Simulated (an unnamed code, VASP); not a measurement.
## One calculation of TiSi14Ni16, two programs

The input INCAR:

```
SYSTEM = TiSi14Ni16
  ALGO = Normal
  EDIFF = 1E-6
  ENCUT = 520
  GGA = PS
  GGA_COMPAT = .False.
  ISIF = 2
  ISMEAR = 1
  LASPH = .True.
  LCHARG = .False.
  LREAL = Auto
  LWAVE = .False.
  NBANDS = 135
  NELM = 120
  PREC = Accurate
  SIGMA = 0.1
```

File KPOINTS:

```
k-points
0
Gamma
  3 2 3
  0 0 0
```

Contents of POSCAR:

```
TiSi14Ni16
1.0
   -5.1384090900      3.3970616900      5.5985037400
    5.1384090900     -3.3970616900      5.5985037400
    5.1384090900      3.3970616900     -5.5985037400
Si Ti Ni
14 1 16
Direct
    0.1763843400      0.2036559300      0.7880413200
    0.1705023200      0.7158673900      0.2930617400
    0.6617155800      0.1931979400      0.2792734300
    0.3386594800      0.3072994900      0.2232766000
    0.8236213700      0.2973218800      0.7140250700
    0.8278445700      0.7853926900      0.2049372900
    0.3246421500      0.1200600900      0.5269516400
    0.3249651600      0.6146703200      0.0428910800
    0.8339775500      0.1163281600      0.0309683300
    0.8348165000      0.6216059600      0.5433087400
    0.1657685200      0.3842135800      0.4710071400
    0.1652204600      0.8794090700      0.9578329300
    0.6753091700      0.3794075700      0.9746555600
    0.6756264200      0.8857756900      0.4594719500
    0.4890654600      0.7503301000      0.7465639200
    0.4741435800      0.0912888200      0.8755928000
    0.4776450700      0.6097907700      0.3975956200
    0.9641107300      0.0936967700      0.3726163900
    0.9669332100      0.6024255600      0.8846788400
    0.0362556200      0.4070390400      0.1295249600
    0.0335335700      0.8983312700      0.6162644100
    0.5254309500      0.4088155600      0.6266266800
    0.5222630700      0.8909924000      0.1046649700
    0.0205506500      0.4055424500      0.6261317700
    0.0193533900      0.9102643700      0.1190749500
    0.5411232800      0.4049450700      0.1462135200
    0.5405433500      0.9424100300      0.6162449200
    0.4594065300      0.0952732900      0.3563884300
    0.4613190700      0.5577028200      0.8883263300
    0.9794829100      0.0955157900      0.8755521400
    0.9798547300      0.5915748800      0.3810860400
```

Input for the unnamed code:

```yaml
crystal:
  lattice:
    - [-5.13840909, 3.39706169, 5.59850374]
    - [5.13840909, -3.39706169, 5.59850374]
    - [5.13840909, 3.39706169, -5.59850374]
  atoms:
    - { symbol: Si, position: [0.17638434, 0.20365593, 0.78804132] }
    - { symbol: Si, position: [0.17050232, 0.71586739, 0.29306174] }
    - { symbol: Si, position: [0.66171558, 0.19319794, 0.27927343] }
    - { symbol: Si, position: [0.33865948, 0.30729949, 0.2232766] }
    - { symbol: Ti, position: [0.48906546, 0.7503301, 0.74656392] }
    - { symbol: Si, position: [0.82362137, 0.29732188, 0.71402507] }
    - { symbol: Si, position: [0.82784457, 0.78539269, 0.20493729] }
    - { symbol: Si, position: [0.32464215, 0.12006009, 0.52695164] }
    - { symbol: Si, position: [0.32496516, 0.61467032, 0.04289108] }
    - { symbol: Si, position: [0.83397755, 0.11632816, 0.03096833] }
    - { symbol: Si, position: [0.8348165, 0.62160596, 0.54330874] }
    - { symbol: Si, position: [0.16576852, 0.38421358, 0.47100714] }
    - { symbol: Si, position: [0.16522046, 0.87940907, 0.95783293] }
    - { symbol: Si, position: [0.67530917, 0.37940757, 0.97465556] }
    - { symbol: Si, position: [0.67562642, 0.88577569, 0.45947195] }
    - { symbol: Ni, position: [0.47414358, 0.09128882, 0.8755928] }
    - { symbol: Ni, position: [0.47764507, 0.60979077, 0.39759562] }
    - { symbol: Ni, position: [0.96411073, 0.09369677, 0.37261639] }
    - { symbol: Ni, position: [0.96693321, 0.60242556, 0.88467884] }
    - { symbol: Ni, position: [0.03625562, 0.40703904, 0.12952496] }
    - { symbol: Ni, position: [0.03353357, 0.89833127, 0.61626441] }
    - { symbol: Ni, position: [0.52543095, 0.40881556, 0.62662668] }
    - { symbol: Ni, position: [0.52226307, 0.8909924, 0.10466497] }
    - { symbol: Ni, position: [0.02055065, 0.40554245, 0.62613177] }
    - { symbol: Ni, position: [0.01935339, 0.91026437, 0.11907495] }
    - { symbol: Ni, position: [0.54112328, 0.40494507, 0.14621352] }
    - { symbol: Ni, position: [0.54054335, 0.94241003, 0.61624492] }
    - { symbol: Ni, position: [0.45940653, 0.09527329, 0.35638843] }
    - { symbol: Ni, position: [0.46131907, 0.55770282, 0.88832633] }
    - { symbol: Ni, position: [0.97948291, 0.09551579, 0.87555214] }
    - { symbol: Ni, position: [0.97985473, 0.59157488, 0.38108604] }
basis:
  ecutwfc: 420
  xc_grid: 2
hamiltonian:
  xc: pbesol
  pseudopotentials: { kind: paw, paw: { folder: soft_1 } }
kpoints:
  mp_grid: { grid: [3, 2, 3] }
scf:
  occupations: { method: methfessel_paxton, width: 0.1 }
  max_iter: 140
output:
  forces: true
  eigenvalues: true
checkpoint:
  write: "../q0.top.pbesol.run"
  compress: false
  write_wavefunctions: false
  write_every: 100000
```

Alike in both runs: task single point; functional PBEsol; k mesh 3 × 2 × 3; occupations methfessel-paxton of order 1, width 0.1 eV; no spin polarisation.

|  | VASP | unnamed code |
| --- | --- | --- |
| version | VASP 6.6.1 | unnamed code |
| potentials or method | VASP PAW PBE potentials, release 64 (Si, Ti_sv, Ni), cutoff 520 eV | plane-wave PAW DFT |
| valence electrons in the cell | 228 | 356 |

```tsv
	VASP	unnamed code	unnamed code less VASP
rms of the force components (eV/Å)	0.034	0.036	+0.0024
```

VASP's potentials were made for PBE, not for PBEsol, and the unnamed code warns of the same on its side. VASP's potentials hold 228 valence electrons a cell and the unnamed code's 356, so a difference there can come from the potentials and not from the codes.

The k mesh is coarse, so the values compare programs but aren't converged.

How long it took:

- unnamed code: 11 s of wall time on 8 threads of an AMD EPYC 9R14 (Zen 4), started by `dft run input.yaml --threads 8 --pin off --max-ram 18841MiB --backend cpu --events-out ev --progress --plain --runs-dir out`.

Each run was timed once on a host shared with other jobs, which can slow it. A time includes anything else that the run computed. The unnamed code was a development build.
